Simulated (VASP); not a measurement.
Input of a VASP 6.6.1 run:

File INCAR:

```
  ALGO = Normal
  DIPOL = 0.5 0.5 0.330
  EDIFF = 1E-6
  ENCUT = 520
  IDIPOL = 3
  ISIF = 2
  ISMEAR = 0
  LASPH = True
  LCHARG = False
  LDIPOL = True
  LREAL = False
  LWAVE = False
  NBANDS = 32
  NELM = 100
  PREC = Accurate
  SIGMA = 0.1
```

Contents of KPOINTS:

```
k-points
0
Gamma
  6 6 1
```

POSCAR

```
Al
1.0
    5.6336864727      0.0000000000      0.0000000000
   -2.8168432363      4.8789156023      0.0000000000
    0.0000000000      0.0000000000     20.0321727095
Al
13
Direct
    0.3333333333      0.1666666667      0.1996787896
    0.3333333333      0.6666666667      0.1996787896
    0.8333333333      0.1666666667      0.1996787896
    0.8333333333      0.6666666667      0.1996787896
    0.1666666667      0.3333333333      0.3128097176
    0.1666666667      0.8333333333      0.3128097176
    0.6666666667      0.3333333333      0.3128097176
    0.6666666667      0.8333333333      0.3128097176
    0.0000000000      0.0000000000      0.4259234799
    0.0000000000      0.5000000000      0.4259234799
    0.5000000000      0.0000000000      0.4259234799
    0.5000000000      0.5000000000      0.4259234799
    0.3333333333      0.1666666667      0.5330127769
```

Potentials or basis: VASP PAW LDA potentials, release 64 (Al).

Run with:

```bash
$ cat potpaw_LDA.64/Al/POTCAR > POTCAR
$ mpirun -np 1 vasp_std > vasp.out
```

Problem. What does it give for the band gap on the k mesh?

Solution. Zero (an odd number of electrons rules out a gap without spin polarisation).

Problem. Predict the largest force.

Solution. 0.232 eV/Å.

Forces in eV/Å, atoms in the order of the input:
```
Al   0.000  0.000 -0.154
Al  -0.016 -0.009 -0.091
Al   0.000  0.018 -0.091
Al   0.016 -0.009 -0.091
Al  -0.003  0.002 -0.028
Al   0.000 -0.004 -0.028
Al   0.003  0.002 -0.028
Al   0.000  0.000  0.159
Al  -0.100 -0.058  0.039
Al   0.000  0.000  0.232
Al   0.100 -0.058  0.039
Al   0.000  0.115  0.039
Al   0.000  0.000  0.005
```

Time and hardware: the LDA single point behind this (13 atoms in its input) took 5.1 min on one MPI rank of Intel Xeon Platinum 8259CL (Skylake/Cascade Lake). The host was shared, so the time is rough.
